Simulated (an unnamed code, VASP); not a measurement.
# Sn in VASP and in the unnamed code

```
Sn
1.0
    -2.05589    2.05589    1.68261
     2.05589   -2.05589    1.68261
     2.05589    2.05589   -1.68261
Sn
1
Direct
  0.00000 0.00000 0.00000
```

Alike in both runs: task single point; functional HSE06; k mesh 6 × 6 × 6; occupations fermi-dirac, width 0.05 eV; no spin polarisation.

|  | VASP | unnamed code |
| --- | --- | --- |
| version | VASP 6.6.1 | unnamed code |
| potentials or method | VASP PAW PBE potentials, release 64 (Sn_d) | unnamed-code PAW |
| plane-wave cutoff (eV) | 520 | 420 |
| valence electrons in the cell | 14 | 14 |

```csv
,VASP,unnamed code,unnamed code less VASP
gap on the k mesh at the Fermi level (eV),none,none,-
pressure (GPa),-2.0,-1.9,+0.05
"traceless stress, the component that is largest in VASP (GPa)",-1.16,-1.16,+0.004
```

A gap of «none» marks a metal or a gap that the smearing closes.

The k mesh is coarse, so the values compare programs but aren't converged.

Run times:

- unnamed code: 10 s of wall time on 1 NVIDIA H100 GPU, with 2 threads of an AMD EPYC 7R13 (Zen 3).

Each run was timed once on a host shared with other jobs, which can slow it. A time includes anything else that the run computed. The unnamed code was a development build. These times show the scale of the cost.
